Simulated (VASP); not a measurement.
Crystal: PbS.

```
Pb S
1.0
     5.93000    0.00000    0.00000
     0.00000    5.93000    0.00000
     0.00000    0.00000    5.93000
Pb S
4 4
Direct
  0.00000 0.00000 0.00000
  0.00000 0.50000 0.50000
  0.50000 0.00000 0.50000
  0.50000 0.50000 0.00000
  0.50000 0.50000 0.50000
  0.00000 0.00000 0.50000
  0.00000 0.50000 0.00000
  0.50000 0.00000 0.00000
```

- Program: VASP 6.6.1
- Task: relaxation of cell and atoms
- Functional: LDA
- Potentials or basis: VASP PAW LDA potentials, release 64 (Pb_d, S)
- Cutoff: 500 eV
- k mesh: 4 × 4 × 4
- Occupations: fermi-dirac, width 0.02 eV
- Spin: no spin polarisation

At the start: pressure -2.3 GPa; volume 26.07 Å³/atom.

Question: Where does the relaxation end?

Answer: Over 3 steps the energy falls by 7.8 meV/atom and the volume is 25.02 Å³/atom (-4.0 %); space group Fm-3m (No. 225, to 0.1 Å) before and after.

Step by step:
| step | energy change (eV) | largest force (eV/Å) | pressure (GPa) | volume (Å³) |
| --- | --- | --- | --- | --- |
| 1 | 0.0000 | 0.0000 | -2.35 | 208.53 |
| 2 | -0.0543 | 0.0000 | 0.86 | 197.21 |
| 3 | -0.0623 | 0.0000 | 0.01 | 200.13 |

Final structure:
```cif
data_structure
_symmetry_space_group_name_H-M 'P 1'
_symmetry_Int_Tables_number 1
_cell_length_a 5.8493
_cell_length_b 5.8493
_cell_length_c 5.8493
_cell_angle_alpha 90.000
_cell_angle_beta 90.000
_cell_angle_gamma 90.000
_cell_volume 200.13
loop_
_atom_site_label
_atom_site_type_symbol
_atom_site_fract_x
_atom_site_fract_y
_atom_site_fract_z
_atom_site_occupancy
Pb1 Pb 0.00000 0.00000 0.00000 1
Pb2 Pb 0.00000 0.50000 0.50000 1
Pb3 Pb 0.50000 0.00000 0.50000 1
Pb4 Pb 0.50000 0.50000 0.00000 1
S1 S 0.50000 0.50000 0.50000 1
S2 S 0.00000 0.00000 0.50000 1
S3 S 0.00000 0.50000 0.00000 1
S4 S 0.50000 0.00000 0.00000 1
```

Time and hardware: the LDA cell relaxation behind this (8 atoms in its input) took 2.6 min of wall time on one MPI rank of virtual AMD Turin. Command: `mpirun -np 1 vasp_std > vasp.out`. The host was shared, so the time is rough.
